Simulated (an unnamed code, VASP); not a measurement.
## PbS in VASP and in the unnamed code

```
Pb S
1.0
     3.65366    0.00000    0.00000
     0.00000    3.65366    0.00000
     0.00000    0.00000    3.65366
Pb S
1 1
Cartesian
  0.0000 0.0000 0.0000
  1.8268 1.8268 1.8268
```

Alike in both runs: functional LDA; k mesh 5 × 5 × 5; occupations fermi-dirac, width 0.05 eV; non-collinear spin, spin-orbit coupling.

|  | VASP | unnamed code |
| --- | --- | --- |
| version | VASP 6.6.1 | unnamed code |
| potentials or method | VASP PAW LDA potentials, release 64 (Pb_d, S) | unnamed-code PAW |
| plane-wave cutoff (eV) | 520 | 420 |
| valence electrons in the cell | 20 | 20 |
| task | single point | band structure |

|  | VASP | unnamed code | unnamed code less VASP |
| --- | --- | --- | --- |
| pressure (GPa) | -5.8 | -5.9 | -0.13 |

LDA's correlation is that of Perdew and Zunger in VASP and of Perdew and Wang (1992) in the unnamed code.

Cost of the runs:

- unnamed code: 7.2 s of wall time on 2 threads of an Arm Neoverse V2, started by `dft run input.yaml --threads 2 --pin off --max-ram 5632MiB --backend cpu --events-out ev --progress --plain --runs-dir out`.

Each time is that of a single run on a shared host, so it is rough. A time includes anything else that the run computed. The unnamed code was a development build.
